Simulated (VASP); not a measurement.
Cs3CdBrF4:

```
CELL_PARAMETERS angstrom
-4.82907 4.82907 7.98558
4.82907 -4.82907 7.98558
4.82907 4.82907 -7.98558
ATOMIC_POSITIONS crystal
Cs 0.15719 0.65719 0.81439
Cs 0.84281 0.34281 0.18561
Cs 0.65719 0.84281 0.50000
Cs 0.34281 0.15719 0.50000
Cs 0.75000 0.75000 0.00000
Cs 0.25000 0.25000 0.00000
Cd 0.25000 0.75000 0.50000
Cd 0.75000 0.25000 0.50000
F 0.80191 0.30191 0.80291
F 0.49900 0.99900 0.19709
F 0.30191 0.49900 0.50000
F 0.99900 0.80191 0.50000
F 0.19809 0.69809 0.19709
F 0.50100 0.00100 0.80291
F 0.69809 0.50100 0.50000
F 0.00100 0.19809 0.50000
Br 0.00000 0.00000 0.00000
Br 0.50000 0.50000 0.00000
```

| Item | Value |
| --- | --- |
| Program | VASP 6.6.1 |
| Task | relaxation of the atoms |
| Functional | PBE |
| Potentials or basis | VASP PAW PBE potentials, release 64 (Cs_sv, Cd, F, Br) |
| Cutoff | 520 eV |
| k mesh | 3 × 3 × 3 |
| Occupations | fermi-dirac, width 0.02 eV |
| Spin | no spin polarisation |

At the start: pressure -3.9 GPa; volume 41.38 Å³/atom.

Q: Where does the relaxation end?

A: Over 24 steps the energy falls by 229.3 meV/atom at a fixed cell; space group I4/mcm (No. 140, to 0.1 Å) before and after.

Step by step:
| step | energy change (eV) | largest force (eV/Å) | pressure (GPa) |
| --- | --- | --- | --- |
| 1 | 0.0000 | 1.5655 | -3.93 |
| 2 | -0.9488 | 1.5310 | -3.83 |
| 3 | -3.3563 | 0.9632 | -2.95 |
| 4 | 2.8059 | 7.0543 | 5.68 |
| 5 | -3.7176 | 0.6587 | -2.54 |
| 6 | -3.9227 | 0.3213 | -1.43 |
| 7 | -3.9461 | 0.1671 | -1.79 |
| 8 | -3.9466 | 0.1759 | -1.69 |
| 9 | -3.9677 | 0.1617 | -1.69 |
| 10 | -4.0200 | 0.1162 | -1.71 |
| 11 | -4.0678 | 0.0929 | -1.77 |
| 12 | -4.0680 | 0.0976 | -1.78 |
| 13 | -4.0781 | 0.1001 | -1.67 |
| 14 | -4.0810 | 0.1103 | -1.60 |
| 15 | -4.0859 | 0.1015 | -1.61 |
| 16 | -4.0994 | 0.0897 | -1.64 |
| 17 | -4.1187 | 0.0610 | -1.70 |
| 18 | -4.1080 | 0.0988 | -1.77 |
| 19 | -4.1242 | 0.0344 | -1.73 |
| 20 | -4.1245 | 0.0371 | -1.74 |
| 21 | -4.1245 | 0.0348 | -1.73 |
| 22 | -4.1258 | 0.0259 | -1.71 |
| 23 | -4.1267 | 0.0376 | -1.67 |
| 24 | -4.1272 | 0.0128 | -1.71 |

Final structure:
```
Cs Cd F Br
1.0
    -4.82907    4.82907    7.98558
     4.82907   -4.82907    7.98558
     4.82907    4.82907   -7.98558
Cs Cd F Br
6 2 8 2
Direct
  0.14470 0.64470 0.78940
  0.85530 0.35530 0.21060
  0.64470 0.85530 0.50000
  0.35530 0.14470 0.50000
  0.75000 0.75000 0.00000
  0.25000 0.25000 0.00000
  0.25000 0.75000 0.50000
  0.75000 0.25000 0.50000
  0.76522 0.26522 0.72387
  0.54136 0.04136 0.27613
  0.26522 0.54136 0.50000
  0.04136 0.76522 0.50000
  0.23478 0.73478 0.27613
  0.45864 0.95864 0.72387
  0.73478 0.45864 0.50000
  0.95864 0.23478 0.50000
  0.00000 0.00000 0.00000
  0.50000 0.50000 0.00000
```

The PBE relaxation behind this (18 atoms in its input) took 1.7 h (wall time) on 4 MPI ranks of Intel Xeon Platinum 8488C (Sapphire Rapids). Launch command: `mpirun -np 4 vasp_std > vasp.out`. The host was shared, so the time is rough.
